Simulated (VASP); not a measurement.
# RbCl (Fm-3m) in VASP: settings compared

The runs below take RbCl through single point, with r2SCAN+D4, LDA, r2SCAN+D3(BJ), PBE0.

Program: VASP 6.6.1. These are calculated values, not measurements. Logs are shortened: lines on timing, memory, paths and dates and some standing lists are left out, and cuts for length are marked.

## (1) The cell of the first run

Symmetry: Fm-3m, No. 225, cubic system. Conventional cell: a = 6.548 Å, b = 6.548 Å, c = 6.548 Å, α = 90.00°, β = 90.00°, γ = 90.00°. Within 4.3 Å of Rb (site symmetry m-3m) lie 6 Cl at 3.27 Å. Within 4.3 Å of Cl (site symmetry m-3m) lie 6 Rb at 3.27 Å.

## (2) Single point, r2SCAN+D4, collinear spin

Contents of POSCAR:

```
RbCl
1.0
    4.6301352032      0.0000000000      0.0000000000
    2.3150676016      4.0098147089      0.0000000000
    2.3150676016      1.3366049030      3.7804895626
Rb Cl
1 1
Direct
    0.0000000000      0.0000000000      0.0000000000
    0.5000000000      0.5000000000      0.5000000000
```

Contents of INCAR.step1:

```
SYSTEM = RbCl
  ALGO = Normal
  EDIFF = 1E-5
  ENCUT = 550
  GGA = PE
  GGA_COMPAT = .False.
  ISMEAR = -1
  ISPIN = 2
  LASPH = .True.
  LCHARG = .False.
  LREAL = .False.
  LWAVE = .True.
  MAGMOM = 0.5 0
  NBANDS = 19
  NELM = 200
  PREC = Accurate
  SIGMA = 0.1
```

Contents of INCAR.step2:

```
SYSTEM = RbCl
  ALGO = Normal
  EDIFF = 1E-6
  ENCUT = 550
  GGA_COMPAT = .False.
  ISIF = 2
  ISMEAR = -1
  ISPIN = 2
  ISTART = 1
  IVDW = 13
  LASPH = .True.
  LCHARG = .True.
  LELF = .True.
  LMIXTAU = .True.
  LORBIT = 11
  LREAL = .False.
  LVHAR = .True.
  LWAVE = .False.
  MAGMOM = 0.5 0
  METAGGA = R2SCAN
  NBANDS = 19
  NELM = 200
  PREC = Accurate
  SIGMA = 0.1
  VDW_A1 = 0.51559235
  VDW_A2 = 5.77342911
  VDW_S6 = 1.0
  VDW_S8 = 0.6018749
```

Contents of KPOINTS:

```
k-points
0
Gamma
  7 7 7
  0 0 0
```

Potentials or basis: VASP PAW PBE potentials, release 64 (Rb_sv, Cl).

Launch:

```console
$ cat potpaw_PBE.64/Rb_sv/POTCAR potpaw_PBE.64/Cl/POTCAR > POTCAR
$ cp INCAR.step1 INCAR
$ mpirun -np 1 vasp_std > vasp.out
$ cp INCAR.step2 INCAR
$ mpirun -np 1 vasp_std > vasp.out
```

OUTCAR:

```text
SYSTEM = RbCl
   EDIFF = 1E-6
   ENCUT = 550
   ISIF = 2
   ISMEAR = -1
   ISPIN = 2
   ISTART = 1
   IVDW = 13
   LASPH = .True.
   LORBIT = 11
   LREAL = .False.
   METAGGA = R2SCAN
   NELM = 200
   PREC = Accurate

 ion  position               nearest neighbor table
   1  0.000  0.000  0.000-   2 3.27   2 3.27   2 3.27   2 3.27   2 3.27   2 3.27
   2  0.500  0.500  0.500-   1 3.27   1 3.27   1 3.27   1 3.27   1 3.27   1 3.27

  LATTYP: Found a face centered cubic cell.
 ALAT       =     6.5480000000

  Lattice vectors:

 A1 = (   4.6301352032,   0.0000000000,   0.0000000000)
 A2 = (   2.3150676016,   4.0098147089,   0.0000000000)
 A3 = (   2.3150676016,   1.3366049030,   3.7804895626)

Analysis of symmetry for initial positions (statically):
=====================================================================
 Subroutine PRICEL returns:
 Original cell was already a primitive cell.

 Routine SETGRP: Setting up the symmetry group for a
 face centered cubic supercell.

 Subroutine GETGRP returns: Found 48 space group operations
 (whereof 48 operations were pure point group operations)
 out of a pool of 48 trial point group operations.

The static configuration has the point symmetry O_h .

Analysis of symmetry for dynamics (positions and initial velocities):
=====================================================================
 Subroutine PRICEL returns:
 Original cell was already a primitive cell.

 Routine SETGRP: Setting up the symmetry group for a
 face centered cubic supercell.

 Subroutine GETGRP returns: Found 48 space group operations
 (whereof 48 operations were pure point group operations)
 out of a pool of 48 trial point group operations.

The dynamic configuration has the point symmetry O_h .

Analysis of structural, dynamic, and magnetic symmetry:
=====================================================================
 Subroutine PRICEL returns:
 Original cell was already a primitive cell.

 Routine SETGRP: Setting up the symmetry group for a
 face centered cubic supercell.

 Subroutine GETGRP returns: Found 48 space group operations
 (whereof 48 operations were pure point group operations)
 out of a pool of 48 trial point group operations.

The overall configuration has the point symmetry O_h .

 Subroutine INISYM returns: Found 48 space group operations
 (whereof 48 operations are pure point group operations),
 and found     1 'primitive' translations

----------------------------------------------------------------------------------------

                                     Primitive cell
[... 111 lines left out ...]
   METAGGA = R2SCAN    functional components
   LHFCALC =     F    Hartree Fock is set to
   AEXX    =    0.0000 exact exchange contribution
   IVDW    =    13    specifies the selected vdW correction
   LEPSILON=     F    determine dielectric tensor
   LRPA    =     F    only Hartree local field effects (RPA)
 spin polarized calculation
  energy-cutoff  :      550.00
  volume of cell :       70.19
 maximum number of plane-waves:      2085
   NGX = 17   NGY = 17   NGZ = 17

 number of electron      16.0000001 magnetization       0.0000000

 number of electron      16.0000001 magnetization      -0.0000000

 Free energy of the ion-electron system (eV)
  ---------------------------------------------------
  ext. energy  EPLUGINS =         0.00000000
  ---------------------------------------------------
  free energy    TOTEN  =       -24.38161377 eV

  energy without entropy =      -24.38161377  energy(sigma->0) =      -24.38161377

 E-fermi :   0.0877     XC(G=0):  -7.8473

 val. band max:       -2.2397203632   @ k =   0.0000   0.0000   0.0000
 cond. band min:       3.4109658043   @ k =   0.0000   0.0000   0.0000
 fundamental gap:      5.6506861676
 Fermi energy:         0.0876707850

 spin component 1

 k-point     1 :       0.0000    0.0000    0.0000
  band No.  band energies     occupation
      1     -26.8414      1.00000
      2     -14.8000      1.00000
      3     -10.3439      1.00000
      4     -10.3439      1.00000
      5     -10.3439      1.00000
      6      -2.2397      1.00000
[... 416 lines left out ...]
      5     -10.3373      1.00000
      6      -2.7075      1.00000
[... 11 lines left out ...]
     18      13.4476      0.00000
     19      14.0629      0.00000
 Fermi energy:         0.0876707850

 spin component 2

 k-point     1 :       0.0000    0.0000    0.0000
  band No.  band energies     occupation
      1     -26.8414      1.00000
      2     -14.8000      1.00000
      3     -10.3439      1.00000
      4     -10.3439      1.00000
      5     -10.3439      1.00000
      6      -2.2397      1.00000
[... 417 lines left out ...]
      6      -2.7075      1.00000
[... 11 lines left out ...]
     18      13.4476      0.00000
     19      14.0630      0.00000

------------------------ aborting loop because EDIFF is reached ----------------------------------------

  DFT-D4 for vdW energy calculation

  Edisp (eV):   -0.08183

  FORCE on cell =-STRESS in cart. coord.  units (eV):
  Direction    XX          YY          ZZ          XY          YZ          ZX
  --------------------------------------------------------------------------------------
  -------------------------------------------------------------------------------------
  Total       0.15949     0.15949     0.15949    -0.00000     0.00000     0.00000
  in kB       3.64074     3.64074     3.64074    -0.00000     0.00000     0.00000
  external pressure =        3.64 kB  Pullay stress =        0.00 kB

 VOLUME and BASIS-vectors are now :
 -----------------------------------------------------------------------------
  energy-cutoff  :      550.00
  volume of cell :       70.19
      direct lattice vectors                 reciprocal lattice vectors
     4.630135203  0.000000000  0.000000000     0.215976415 -0.124694041 -0.088172002
     2.315067602  4.009814709  0.000000000     0.000000000  0.249388082 -0.088172002
     2.315067602  1.336604903  3.780489563     0.000000000  0.000000000  0.264516006

 POSITION                                       TOTAL-FORCE (eV/Angst)
 -----------------------------------------------------------------------------------
      0.00000      0.00000      0.00000        -0.000000      0.000000      0.000000
      4.63014      2.67321      1.89024         0.000000     -0.000000      0.000000
 -----------------------------------------------------------------------------------
    total drift:                                0.000000      0.000000      0.000000

  FREE ENERGIE OF THE ION-ELECTRON SYSTEM (eV)
  ---------------------------------------------------
  free  energy   TOTEN  =       -24.4634439784 eV

  energy  without entropy=      -24.4634439783  energy(sigma->0) =      -24.46344398

 total charge

# of ion       s       p       d       tot
------------------------------------------
    1        1.941   5.412   0.022   7.375
    2        1.596   3.596   0.000   5.192
--------------------------------------------------
tot          3.537   9.008   0.022  12.567

 magnetization (x)

# of ion       s       p       d       tot
------------------------------------------
    1       -0.000   0.000  -0.000  -0.000
    2       -0.000   0.000   0.000   0.000
--------------------------------------------------
tot         -0.000   0.000  -0.000  -0.000
```

OUTCAR.step1:

```text
SYSTEM = RbCl
   EDIFF = 1E-5
   ENCUT = 550
   GGA = PE
   ISMEAR = -1
   ISPIN = 2
   LASPH = .True.
   LREAL = .False.
[... 1113 lines left out ...]
      0.00000      0.00000      0.00000         0.000000      0.000000      0.000000
      4.63014      2.67321      1.89024        -0.000000     -0.000000      0.000000
 -----------------------------------------------------------------------------------
    total drift:                                0.000000      0.000000      0.000000

  FREE ENERGIE OF THE ION-ELECTRON SYSTEM (eV)
  ---------------------------------------------------
  free  energy   TOTEN  =        -6.6582245192 eV

  energy  without entropy=       -6.6582245191  energy(sigma->0) =       -6.65822452
```

Run time: 3.5 min. Hardware: 1 thread of Intel Xeon 8259CL, shared host; peak memory 0.28 GiB.

What came out:

| Property | Result |
| --- | --- |
| Free energy | -24.4634 eV |
| Pressure | 0.4 GPa |
| Band gap on the k mesh | 5.65 eV |
| Net moment | 0.00 μB per cell |
| Valence electrons inside the program's atomic spheres | Rb 7.38; Cl 5.19 |
| Dispersion energy per atom | -0.041 eV |

Levels at points of the mesh, in eV from the valence-band top:
Spin up:
```
           k point  band 6  band 7  band 8  band 9  band 10  band 11
(0.00, 0.00, 0.00)    0.00    0.00    0.00    5.65     8.62     8.62
```
Spin down:
| k point | band 4 | band 5 | band 6 | band 7 | band 8 | band 9 | band 10 | band 11 | band 12 | band 13 |
| --- | --- | --- | --- | --- | --- | --- | --- | --- | --- | --- |
| (0.00, 0.00, 0.00) | -8.10 | -8.10 | 0.00 | 0.00 | 0.00 | 5.65 | 8.62 | 8.62 | 8.62 | 9.80 |

Caveat: the PAW data sets were made with another functional, which shifts forces and pressure a little; an odd mesh through Γ misses points on the zone boundary, where band edges can lie. r2SCAN opens gaps a little over a GGA but as a rule still falls short of measured ones.

[end of part 1 of 2]
